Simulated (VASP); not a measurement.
Hg, 2 atoms in the cell. Symmetry: P2_1/m, No. 11, monoclinic system. Conventional cell: a = 3.338 Å, b = 5.737 Å, c = 3.379 Å, α = 90.00°, β = 117.77°, γ = 90.00°. Within 4.6 Å of Hg (site symmetry m) lie 14 Hg at 3.34 to 4.50 Å.  This cell differs from its parent crystal: strained.

```yaml
Program: VASP 6.6.1
Task: single point
Functional: PBE
Potentials_or_basis: VASP PAW PBE potentials, release 64 (Hg)
Cutoff: 520 eV
k_mesh: 12 × 8 × 12
Occupations: gaussian, width 0.05 eV
Spin: no spin polarisation
Dipole_correction: no
Further_INCAR_settings: ALGO = Fast; EDIFF = 1e-07; NBANDS = 19
```

Potentials or basis: VASP PAW PBE potentials, release 64 (Hg).

Launch:

```console
$ cat potpaw_PBE.64/Hg/POTCAR > POTCAR
$ mpirun -np 1 vasp_std > vasp.out
```

Hardware: 1 thread of AMD EPYC 9R45 96-Core Processor (Zen 5) (shared host).

Task: How long does it take, and how much memory?

Result: Run time: 3.1 min on 1 thread of AMD EPYC 9R45 96-Core Processor (Zen 5) (shared host), peak memory 0.41 GiB. Counts: scf iterations 12, k points 370.
